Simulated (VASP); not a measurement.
## BaZrB3: single point with PBE

Crystal: BaZrB3.

```
Zr Ba B
1.0
     4.66523    0.00000    0.00000
     0.00000    4.66523    0.00000
     0.00000    0.00000    4.66523
Zr Ba B
1 1 3
Direct
  0.00000 0.00000 0.00000
  0.50000 0.50000 0.50000
  0.50000 0.00000 0.00000
  0.00000 0.50000 0.00000
  0.00000 0.00000 0.50000
```

* Program: VASP 6.6.1
* Task: single point
* Functional: PBE
* Potentials or basis: VASP PAW PBE potentials, release 64 (Zr_sv, Ba_sv, B)
* Cutoff: 500 eV
* k mesh: 4 × 4 × 4
* Occupations: methfessel-paxton, width 0.0911 eV
* Spin: no spin polarisation
* Dipole correction: no
* Further INCAR settings: ALGO = Normal; EDIFF = 1e-06; NBANDS = 24

- Pressure: 0.3 GPa
- Band gap on the k mesh: zero (an odd number of electrons rules out a gap without spin polarisation)

Levels at points of the mesh, in eV from the Fermi level:
```tsv
k point	band 12	band 13	band 14	band 15	band 16	band 17	band 18	band 19	band 20	band 21
(0.00, 0.00, 0.00)	0.16	0.16	0.16	2.09	2.09	2.09	2.15	2.15	2.15	3.66
(0.50, 0.00, 0.00)	-1.18	-0.17	-0.17	0.01	0.01	0.20	1.21	2.55	3.16	3.16
(0.50, 0.50, 0.00)	-2.39	-1.47	-0.94	-0.69	-0.69	1.70	1.70	1.87	3.53	4.75
(0.50, 0.50, 0.50)	-2.00	-1.35	-1.35	-1.35	-0.91	-0.91	3.97	3.97	3.97	6.29
```

Wall time 26 s on 1 thread of AMD EPYC (Zen 3) (shared host), peak memory 0.19 GiB.

Caveat: spin-orbit coupling is left out, which moves the levels of the heavy elements; an odd number of electrons without spin polarisation forces a metal; a magnetic or distorted state may lie lower.
